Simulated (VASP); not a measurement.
Input of a VASP 6.6.1 run:

Contents of INCAR:

```
  PREC = Accurate
  ENCUT = 500
  EDIFF = 1E-7
  ISMEAR = 0
  SIGMA = 0.2
  LREAL = F
  LASPH = T
  NELM = 120
  ALGO = Normal
  ISIF = 3
  LWAVE = F
  LCHARG = F
  GGA = PE
  IBRION = 2
  NSW = 36
  EDIFFG = -0.08
  GGA_COMPAT = F
  NELMIN = 4
```

The input KPOINTS:

```
Automatic mesh
0
Gamma
  3 3 3
```

The input POSCAR:

```
ScAl3As4
1.0
   -3.5551128900      3.5551128900      3.5551128900
    3.5551128900     -3.5551128900      3.5551128900
    3.5551128900      3.5551128900     -3.5551128900
Sc Al As
1 3 4
Direct
    0.0000000000      0.0000000000      0.0000000000
    0.0000000000      0.5000000000      0.5000000000
    0.5000000000      0.0000000000      0.5000000000
    0.5000000000      0.5000000000      0.0000000000
    0.3421707700      0.0000000000      0.0000000000
    0.0000000000      0.3421707700      0.0000000000
    0.0000000000      0.0000000000      0.3421707700
    0.6578292300      0.6578292300      0.6578292300
```

Potentials or basis: VASP PAW PBE potentials, release 64 (Sc_sv, Al, As).

Command:

```sh
$ cat potpaw_PBE.64/Sc_sv/POTCAR potpaw_PBE.64/Al/POTCAR potpaw_PBE.64/As/POTCAR > POTCAR
$ mpirun -np 1 vasp_std > vasp.out
```

(1) Predict the band gap on the k mesh.

(2) Predict the relaxed cell.

(3) Predict the space group after relaxing (to 0.1 Å).

Results:

(1) zero (bands 20 and 21 overlap by 0.15 eV).

(2) a = 5.725 Å, b = 5.725 Å, c = 5.725 Å, α = 109.47°, β = 109.47°, γ = 109.47°.

(3) Im-3m (No. 229).

Caveat: the k points lie up to 0.45 Å⁻¹ apart in the final cell; semilocal functionals underestimate gaps, and a narrow one can read as zero.

Timing: the PBE cell relaxation behind this (8 atoms in its input) took 3 min on one MPI rank of Intel Xeon 6975P-C (Granite Rapids). The host was shared with other jobs, which can slow a run.
